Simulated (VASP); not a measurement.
# GdN (P6_3/mmc) in VASP: notebook

Runs on GdN. Level: PBE+U. Tasks: single point.

All numbers are computed with VASP 6.6.1; they aren't measurements. Logs are shortened: lines on timing, memory, paths and dates and some standing lists are left out, and cuts for length are marked.

## 1. The cell of the first run

It takes space group P6_3/mmc (No. 194, hexagonal). Conventional cell: a = 3.476 Å, b = 3.476 Å, c = 6.115 Å, α = 90.00°, β = 90.00°, γ = 120.00°. Gd (site symmetry -3m) has 6 N at 2.52 Å and 2 Gd at 3.06 Å within 3.3 Å. Within 3.3 Å of N (site symmetry -6m2) lie 6 Gd at 2.52 Å.

## 2. Single point, PBE+U, collinear spin, ferromagnetic start

INCAR reads:

```
PREC     = Accurate       # precision mode
ENCUT    = 520            # plane-wave cutoff, eV
EDIFF    = 1E-6           # SCF threshold, eV
ISMEAR   = 0              # smearing method
SIGMA    = 0.05           # smearing width, eV
LREAL    = F              # projectors in reciprocal space
LASPH    = T              # aspherical terms in the spheres
NELM     = 150            # most SCF steps
ALGO     = Normal         # electronic algorithm
ISIF     = 2              # what is computed and relaxed
LWAVE    = F              # write WAVECAR
LCHARG   = F              # write CHGCAR
ISPIN    = 2              # spin polarisation
MAGMOM   = 7.64 7.64 0 0  # initial moments
LORBIT   = 11             # projections on sites
LMAXMIX  = 6              # l up to which the mixer works
LDAU     = T              # DFT+U
LDAUTYPE = 2            
LDAUL    = 3 -1           # shell
LDAUU    = 3 0            # U, eV
LDAUJ    = 0 0          
LDAUPRINT= 1            
GGA      = PE             # functional
NBANDS   = 35             # bands
```

KPOINTS reads:

```
Automatic mesh
0
Gamma
  10 10 6
```

POSCAR reads:

```
GdN
1.0
    3.4759759491      0.0000000000      0.0000000000
   -1.7379879745      3.0102834748      0.0000000000
    0.0000000000      0.0000000000      6.1148182391
Gd N
2 2
Direct
    0.0000000000      0.0000000000      0.0000000000
    0.0000000000      0.0000000000      0.5000000000
    0.3333333333      0.6666666667      0.2500000000
    0.6666666667      0.3333333333      0.7500000000
```

Potentials or basis: VASP PAW PBE potentials, release 64 (Gd, N).

Command:

```
$ cat potpaw_PBE.64/Gd/POTCAR potpaw_PBE.64/N/POTCAR > POTCAR
$ mpirun -np 1 vasp_std > vasp.out
```

OUTCAR:

```text
PREC = Accurate
   ENCUT = 520
   EDIFF = 1E-6
   ISMEAR = 0
   LREAL = F
   LASPH = T
   NELM = 150
   ISIF = 2
   ISPIN = 2
   LORBIT = 11
   GGA = PE

 ion  position               nearest neighbor table
   1  0.000  0.000  0.000-   3 2.52   4 2.52   3 2.52   4 2.52   4 2.52   3 2.52   2 3.06   2 3.06

   2  0.000  0.000  0.500-   3 2.52   4 2.52   3 2.52   4 2.52   4 2.52   3 2.52   1 3.06   1 3.06

   3  0.333  0.667  0.250-   1 2.52   2 2.52   1 2.52   2 2.52   1 2.52   2 2.52
   4  0.667  0.333  0.750-   1 2.52   2 2.52   1 2.52   2 2.52   1 2.52   2 2.52

  LATTYP: Found a hexagonal cell.
 ALAT       =     3.4759759491
 C/A-ratio  =     1.7591658655

  Lattice vectors:

 A1 = (   3.4759759491,   0.0000000000,   0.0000000000)
 A2 = (  -1.7379879745,   3.0102834748,   0.0000000000)
 A3 = (   0.0000000000,   0.0000000000,   6.1148182391)

Analysis of symmetry for initial positions (statically):
=====================================================================
 Subroutine PRICEL returns:
 Original cell was already a primitive cell.

 Routine SETGRP: Setting up the symmetry group for a
 hexagonal supercell.

 Subroutine GETGRP returns: Found 24 space group operations
 (whereof 12 operations were pure point group operations)
 out of a pool of 24 trial point group operations.

The static configuration has the point symmetry D_3d.
 The point group associated with its full space group is D_6h.

Analysis of symmetry for dynamics (positions and initial velocities):
=====================================================================
 Subroutine PRICEL returns:
 Original cell was already a primitive cell.

 Routine SETGRP: Setting up the symmetry group for a
 hexagonal supercell.

 Subroutine GETGRP returns: Found 24 space group operations
 (whereof 12 operations were pure point group operations)
 out of a pool of 24 trial point group operations.

The dynamic configuration has the point symmetry D_3d.
 The point group associated with its full space group is D_6h.

Analysis of structural, dynamic, and magnetic symmetry:
=====================================================================
 Subroutine PRICEL returns:
 Original cell was already a primitive cell.

 Routine SETGRP: Setting up the symmetry group for a
 hexagonal supercell.

 Subroutine GETGRP returns: Found 24 space group operations
 (whereof 12 operations were pure point group operations)
 out of a pool of 24 trial point group operations.

The overall configuration has the point symmetry D_3d.
 The point group associated with its full space group is D_6h.

 Subroutine INISYM returns: Found 24 space group operations
 (whereof 12 operations are pure point group operations),
 and found     1 'primitive' translations

[... 181 lines left out ...]

atom =   2  type =  1  l = 3

 onsite density matrix

spin component  1

  0.9903  0.0000 -0.0000 -0.0009 -0.0000  0.0000  0.0000
  0.0000  0.9919 -0.0000 -0.0000  0.0002  0.0000 -0.0000
 -0.0000 -0.0000  0.9896  0.0000  0.0000  0.0002  0.0000
 -0.0009 -0.0000  0.0000  0.9874  0.0000 -0.0000 -0.0000
 -0.0000  0.0002  0.0000  0.0000  0.9896  0.0000 -0.0000
  0.0000  0.0000  0.0002 -0.0000  0.0000  0.9919  0.0000
  0.0000 -0.0000  0.0000 -0.0000 -0.0000  0.0000  0.9891

spin component  2

  0.0092  0.0000 -0.0000 -0.0067 -0.0000  0.0000  0.0000
  0.0000  0.0160 -0.0000 -0.0000  0.0045 -0.0000 -0.0000
 -0.0000 -0.0000  0.0087 -0.0000  0.0000  0.0045  0.0000
 -0.0067 -0.0000 -0.0000  0.0060 -0.0000 -0.0000 -0.0000
 -0.0000  0.0045  0.0000 -0.0000  0.0087  0.0000 -0.0000
  0.0000 -0.0000  0.0045 -0.0000  0.0000  0.0160  0.0000
  0.0000 -0.0000  0.0000 -0.0000 -0.0000  0.0000  0.0055

 occupancies and eigenvectors

  o =  0.0007  v =  0.0000  0.0000  0.0000  0.0000  0.0000  0.0000  0.0000  0.6184  0.0000  0.0000  0.7858  0.0000  0.0000  0.0000      0.0000  0.0000  0.0000  0.0000  0.0000  0.0000  0.0000  0.0000  0.0000  0.0000  0.0000  0.0000  0.0000  0.0000
  o =  0.0055  v =  0.0000  0.0000  0.0000  0.0000  0.0000  0.0000  0.0000  0.0000  0.0000  0.0000  0.0000 -0.0000 -0.0000 -1.0000      0.0000  0.0000  0.0000  0.0000  0.0000  0.0000  0.0000  0.0000  0.0000  0.0000  0.0000  0.0000  0.0000  0.0000
  o =  0.0066  v =  0.0000  0.0000  0.0000  0.0000  0.0000  0.0000  0.0000 -0.0000 -0.1388 -0.8551  0.0000  0.2940  0.4038 -0.0000      0.0000  0.0000  0.0000  0.0000  0.0000  0.0000  0.0000  0.0000  0.0000  0.0000  0.0000  0.0000  0.0000  0.0000
  o =  0.0066  v =  0.0000  0.0000  0.0000  0.0000  0.0000  0.0000  0.0000  0.0000 -0.4038  0.2940 -0.0000  0.8551 -0.1388 -0.0000      0.0000  0.0000  0.0000  0.0000  0.0000  0.0000  0.0000  0.0000  0.0000  0.0000  0.0000  0.0000  0.0000  0.0000
  o =  0.0144  v =  0.0000  0.0000  0.0000  0.0000  0.0000  0.0000  0.0000  0.7858 -0.0000 -0.0000 -0.6184 -0.0000 -0.0000  0.0000      0.0000  0.0000  0.0000  0.0000  0.0000  0.0000  0.0000  0.0000  0.0000  0.0000  0.0000  0.0000  0.0000  0.0000
  o =  0.0181  v =  0.0000  0.0000  0.0000  0.0000  0.0000  0.0000  0.0000 -0.0000  0.2966 -0.4034  0.0000  0.1401 -0.8542 -0.0000      0.0000  0.0000  0.0000  0.0000  0.0000  0.0000  0.0000  0.0000  0.0000  0.0000  0.0000  0.0000  0.0000  0.0000
  o =  0.0181  v =  0.0000  0.0000  0.0000  0.0000  0.0000  0.0000  0.0000 -0.0000 -0.8542 -0.1401  0.0000 -0.4034 -0.2966  0.0000      0.0000  0.0000  0.0000  0.0000  0.0000  0.0000  0.0000  0.0000  0.0000  0.0000  0.0000  0.0000  0.0000  0.0000
  o =  0.9871  v =  0.2858  0.0000  0.0000  0.9583  0.0000  0.0000  0.0000  0.0000  0.0000  0.0000  0.0000  0.0000  0.0000  0.0000      0.0000  0.0000  0.0000  0.0000  0.0000  0.0000  0.0000  0.0000  0.0000  0.0000  0.0000  0.0000  0.0000  0.0000
  o =  0.9891  v =  0.0000  0.0000  0.0000  0.0000 -0.0000 -0.0000 -1.0000  0.0000  0.0000  0.0000  0.0000  0.0000  0.0000  0.0000      0.0000  0.0000  0.0000  0.0000  0.0000  0.0000  0.0000  0.0000  0.0000  0.0000  0.0000  0.0000  0.0000  0.0000
  o =  0.9895  v = -0.0000 -0.0315 -0.9414  0.0000  0.3229  0.0920 -0.0000  0.0000  0.0000  0.0000  0.0000  0.0000  0.0000  0.0000      0.0000  0.0000  0.0000  0.0000  0.0000  0.0000  0.0000  0.0000  0.0000  0.0000  0.0000  0.0000  0.0000  0.0000
  o =  0.9895  v = -0.0000  0.0920 -0.3229  0.0000 -0.9414  0.0315  0.0000  0.0000  0.0000  0.0000  0.0000  0.0000  0.0000  0.0000      0.0000  0.0000  0.0000  0.0000  0.0000  0.0000  0.0000  0.0000  0.0000  0.0000  0.0000  0.0000  0.0000  0.0000
  o =  0.9906  v =  0.9583 -0.0000 -0.0000 -0.2858 -0.0000 -0.0000  0.0000  0.0000  0.0000  0.0000  0.0000  0.0000  0.0000  0.0000      0.0000  0.0000  0.0000  0.0000  0.0000  0.0000  0.0000  0.0000  0.0000  0.0000  0.0000  0.0000  0.0000  0.0000
  o =  0.9920  v =  0.0000 -0.3234  0.0919 -0.0000 -0.0316  0.9412  0.0000  0.0000  0.0000  0.0000  0.0000  0.0000  0.0000  0.0000      0.0000  0.0000  0.0000  0.0000  0.0000  0.0000  0.0000  0.0000  0.0000  0.0000  0.0000  0.0000  0.0000  0.0000
  o =  0.9920  v = -0.0000 -0.9412 -0.0316  0.0000 -0.0919 -0.3234  0.0000  0.0000  0.0000  0.0000  0.0000  0.0000  0.0000  0.0000      0.0000  0.0000  0.0000  0.0000  0.0000  0.0000  0.0000  0.0000  0.0000  0.0000  0.0000  0.0000  0.0000  0.0000

 number of electron      46.0000008 magnetization      14.0000072

 Free energy of the ion-electron system (eV)
  ---------------------------------------------------
  ext. energy  EPLUGINS =         0.00000000
  ---------------------------------------------------
  free energy    TOTEN  =       -44.61807821 eV

  energy without entropy =      -44.61772537  energy(sigma->0) =      -44.61790179

 E-fermi :   3.7954     XC(G=0): -11.3772

 val. band max:        3.7743687991   @ k =   0.0000   0.0000   0.0000
 cond. band min:       3.7957719331   @ k =   0.1000  -0.0000   0.0000
 fundamental gap:      0.0214031340
 Fermi energy:         3.7953765308

 spin component 1

 k-point     1 :       0.0000    0.0000    0.0000
  band No.  band energies     occupation
      1     -40.4808      1.00000
      2     -40.3281      1.00000
      3     -18.9004      1.00000
      4     -17.4871      1.00000
      5     -17.4871      1.00000
      6     -17.3062      1.00000
[... 1817 lines left out ...]
     34      10.2126      0.00000
     35      10.7831      0.00000

 [... further k-points ...]

------------------------ aborting loop because EDIFF is reached ----------------------------------------

  FORCE on cell =-STRESS in cart. coord.  units (eV):
  Direction    XX          YY          ZZ          XY          YZ          ZX
  --------------------------------------------------------------------------------------
  -------------------------------------------------------------------------------------
  Total       -0.2397395     -0.2397395     -0.4090746     -0.0000000      0.0000000     -0.0000000
  in kB       -6.0031943     -6.0031943    -10.2434301     -0.0000000      0.0000000     -0.0000000
  external PRESSURE =      -7.4166062 kB  Pullay stress =       0.0000000 kB

 VOLUME and BASIS-vectors are now :
 -----------------------------------------------------------------------------
  energy-cutoff  :      520.00
  volume of cell :       63.98
      direct lattice vectors                 reciprocal lattice vectors
     3.475975949  0.000000000  0.000000000     0.287688987  0.166097314  0.000000000
    -1.737987974  3.010283475  0.000000000     0.000000000  0.332194628  0.000000000
     0.000000000  0.000000000  6.114818239     0.000000000  0.000000000  0.163537159

 POSITION                                       TOTAL-FORCE (eV/Angst)
 -----------------------------------------------------------------------------------
      0.00000      0.00000      0.00000         0.000000      0.000000      0.000000
      0.00000      0.00000      3.05741         0.000000      0.000000      0.000000
     -0.00000      2.00686      1.52870        -0.000000      0.000000      0.000000
      1.73799      1.00343      4.58611        -0.000000     -0.000000     -0.000000
 -----------------------------------------------------------------------------------
    total drift:                               -0.000000     -0.000000      0.000000

  FREE ENERGIE OF THE ION-ELECTRON SYSTEM (eV)
  ---------------------------------------------------
  free  energy   TOTEN  =       -44.6180782115 eV

  energy  without entropy=      -44.6177253675  energy(sigma->0) =      -44.61790179

 total charge

# of ion       s       p       d       f       tot
--------------------------------------------------
    1        2.041   5.655   0.529   6.992  15.217
    2        2.041   5.655   0.529   6.992  15.217
    3        1.245   2.378   0.000   0.000   3.623
    4        1.245   2.378   0.000   0.000   3.623
--------------------------------------------------
tot          6.572  16.066   1.058  13.985  37.680

 magnetization (x)

# of ion       s       p       d       f       tot
--------------------------------------------------
    1       -0.003  -0.080   0.077   6.855   6.849
    2       -0.003  -0.080   0.077   6.855   6.849
    3       -0.007  -0.080   0.000   0.000  -0.087
    4       -0.007  -0.080   0.000   0.000  -0.087
--------------------------------------------------
tot         -0.019  -0.320   0.155  13.710  13.525
```

Run time: 19 min. Hardware: 1 thread of Intel Xeon 8259CL, shared host; peak memory 0.37 GiB.

Results:

```
Free energy                                           : -44.6181 eV
Pressure                                              : -0.7 GPa
Band gap on the k mesh                                : zero (filled and empty bands overlap)
Net moment                                            : 14.00 μB per cell
Site moments                                          : Gd +6.85; N -0.09 μB
Valence electrons inside the program's atomic spheres : Gd 15.22; N 3.62
```

Stress tensor (GPa, compression positive):
```
-0.60  0.00  0.00
 0.00 -0.60  0.00
 0.00  0.00 -1.02
```

Levels at points of the mesh, in eV from the Fermi level:
Spin up:
```tsv
k point	band 26	band 27	band 28	band 29	band 30	band 31	band 32	band 33	band 34	band 35
(0.00, 0.00, 0.00)	-2.18	-2.18	-0.28	-0.02	0.24	0.24	2.88	2.88	3.15	3.17
(0.50, 0.00, 0.00)	-3.04	-2.39	-1.27	-0.68	-0.16	-0.08	2.63	4.95	5.87	6.09
(0.00, 0.00, 0.50)	-2.56	-1.22	-1.22	-1.22	-1.22	2.94	2.94	3.79	3.79	3.79
(0.50, 0.00, 0.50)	-3.05	-1.70	-1.70	-1.36	-1.36	1.86	1.86	5.81	5.81	6.54
```
Spin down:
```
           k point  band 13  band 14  band 15  band 16  band 17  band 18  band 19  band 20
(0.00, 0.00, 0.00)    -2.05    -0.71    -0.50    -0.50     0.58     2.64     2.93     2.95
(0.50, 0.00, 0.00)    -2.26    -1.26    -0.80    -0.57     0.73     2.81     2.93     2.95
(0.00, 0.00, 0.50)    -1.37    -1.37    -1.37    -1.37     2.41     2.41     2.82     2.82
(0.50, 0.00, 0.50)    -1.74    -1.74    -1.45    -1.45     2.29     2.29     2.93     2.93
```

Eigenvalues of the final occupation matrices:
```
    site  spin  trace                         eigenvalues
site 1 f     1   6.93  0.99 0.99 0.99 0.99 0.99 0.99 0.99
site 1 f     2   0.07  0.00 0.01 0.01 0.01 0.01 0.02 0.02
site 2 f     1   6.93  0.99 0.99 0.99 0.99 0.99 0.99 0.99
site 2 f     2   0.07  0.00 0.01 0.01 0.01 0.01 0.02 0.02
```

Caveat: spin-orbit coupling is left out, which moves the levels of the heavy elements. The state reached can hang on the start; a lower one may exist.

[end of part 1 of 2]

The gap in the log of VASP goes by the Fermi energy; the results here count the filled bands.